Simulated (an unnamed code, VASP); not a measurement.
## GaP: VASP beside the unnamed code

```
Ga P
1.0
     2.75256    2.75256    0.00000
    -2.75256    2.75256    0.00000
     0.23356    0.23356    5.50512
Ga P
2 2
Direct
  0.99448 0.00000 0.00041
  0.49448 0.50000 0.50041
  0.50552 0.00000 0.74959
  0.00552 0.50000 0.24959
```

Change from the starting cell: shear of c along a, cell held, atoms relaxed: +6.0 %.

Alike in both runs: functional PBE; k mesh 8 × 8 × 6; occupations gaussian, width 0.02 eV; no spin polarisation.

The unnamed code relaxed the structure, and its values are those at the end. VASP's run is a single point on that final structure, the one shown.

|  | VASP | unnamed code |
| --- | --- | --- |
| version | VASP 6.6.1 | unnamed code |
| potentials or method | VASP PAW PBE potentials, release 64 (Ga_d, P), cutoff 520 eV | scalar-relativistic, plane waves, PAW |
| valence electrons in the cell | 36 | 36 |

The unnamed code gave:

- gap on the k mesh at the Fermi level (eV): 0.96
- least direct gap on the mesh (eV): 1.26
- pressure (GPa): 0.1

Which values does VASP return?

gap on the k mesh at the Fermi level (eV): 0.96; least direct gap on the mesh (eV): 1.26; pressure (GPa): 0.2.

The functional is the same, so the differences come from potentials, cutoffs and numerics. The unnamed code's warnings: stress scf threshold loose.

Time and hardware:

|  | VASP | unnamed code |
| --- | --- | --- |
| wall time | not given | 56 s |
| run on | 1 core | 1 thread |
| processor | Intel Xeon 8259CL | Arm Neoverse V2 |
| launch command | `mpirun -np 1 vasp_std > vasp.out` | `dft run input.yaml --threads 1 --pin off --max-ram 2560MiB --backend cpu --events-out ev --progress --plain --runs-dir out` |

Each run was timed once on a shared host, so it is rough. The unnamed code's time covers its whole relaxation, of 3 steps. The unnamed code was a development build.
